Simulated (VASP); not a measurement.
Input of a VASP 6.6.1 run:

The input INCAR:

```
PREC = Accurate ; ENCUT = 500
EDIFF = 1E-6 ; ISMEAR = -1
SIGMA = 0.05 ; LREAL = False
LASPH = True ; NELM = 120
ALGO = Normal ; ISIF = 2
LWAVE = False ; LCHARG = False
GGA = PE ; IVDW = 12
NBANDS = 11 ; GGA_COMPAT = False
```

File KPOINTS:

```
Automatic mesh
0
Gamma
  8 8 8
```

File POSCAR:

```
AlAs
1.0
    0.0000000000      2.8491449171      2.8491449171
    2.8491449171      0.0000000000      2.8491449171
    2.8491449171      2.8491449171      0.0000000000
As Al
1 1
Direct
    0.7500000000      0.7500000000      0.7500000000
    0.0000000000      0.0000000000      0.0000000000
```

Potentials or basis: VASP PAW PBE potentials, release 64 (As, Al).

Command:

```sh
$ cat potpaw_PBE.64/As/POTCAR potpaw_PBE.64/Al/POTCAR > POTCAR
$ mpirun -np 1 vasp_std > vasp.out
```

**Question.** What does it give for the pressure?

**Answer.** -1.1 GPa.

**Question.** What does it give for the dispersion energy per atom?

**Answer.** -0.310 eV.

Time and hardware: the PBE+D3(BJ) single point behind this (2 atoms in its input) needed 17 s of wall time on one MPI rank of Intel Xeon Platinum 8488C (Sapphire Rapids). The host was shared with other jobs.
